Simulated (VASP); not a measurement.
CoPtO2: single point with PBEsol

CoPtO2, a slab with vacuum:

```
CELL_PARAMETERS angstrom
2.81018 0.00000 0.00000
-1.40509 2.43369 0.00000
0.00000 0.00000 24.81154
ATOMIC_POSITIONS crystal
O 0.00000 0.00000 0.30228
O 0.66667 0.33333 0.37992
O 0.66667 0.33333 0.54003
O 0.33333 0.66667 0.61767
Co 0.33333 0.66667 0.34110
Co 0.00000 0.00000 0.57885
Pt 0.66667 0.33333 0.45997
Pt 0.33333 0.66667 0.69772
```

```json
{"Program": "VASP 6.6.1", "Task": "single point", "Functional": "PBEsol", "Potentials or basis": "VASP PAW PBE potentials, release 64 (O, Co_sv, Pt_sv_GW)", "Cutoff": "520 eV", "k mesh": "12 × 12 × 1", "Occupations": "gaussian, width 0.1 eV", "Spin": "no spin polarisation", "Dipole correction": "yes", "Further INCAR settings": "ALGO = Normal; EDIFF = 1e-06; NBANDS = 57; NELMDL = -8"}
```

```yaml
Largest_force: 1.614 eV/Å
Band_gap_on_the_k_mesh: zero (bands 47 and 48 overlap by 0.80 eV)
```

Forces on the atoms (eV/Å):
```
O    0.000  0.000  1.295
O    0.000  0.000  0.293
O    0.000  0.000 -0.072
O    0.000  0.000 -0.556
Co   0.000  0.000 -1.614
Co   0.000  0.000  0.093
Pt   0.000  0.000 -0.177
Pt   0.000  0.000  0.739
```

Levels at points of the mesh, in eV from the Fermi level:
```csv
k point,band 43,band 44,band 45,band 46,band 47,band 48,band 49,band 50,band 51,band 52
"(0.00, 0.00, 0.00)",-1.30,-1.14,-1.14,-0.70,-0.70,-0.46,-0.03,1.72,1.72,2.51
"(0.50, 0.00, 0.00)",-0.68,-0.35,-0.11,-0.07,0.35,0.82,1.56,1.58,2.22,2.34
```

It took 20 min on 1 thread of AMD EPYC 9R45 96-Core Processor (Zen 5) (shared host), peak memory 0.39 GiB.

Caveat: the PAW data sets were made with another functional, which shifts forces and pressure a little; spin-orbit coupling is left out, which moves the levels of the heavy elements; the run has no spin polarisation; semilocal functionals often make such compounds metallic where correlation or magnetic order opens a gap, which also shifts bond lengths. With open d or f shells a metallic result of PBEsol can be an artefact of self-interaction; +U or a hybrid may open a gap.
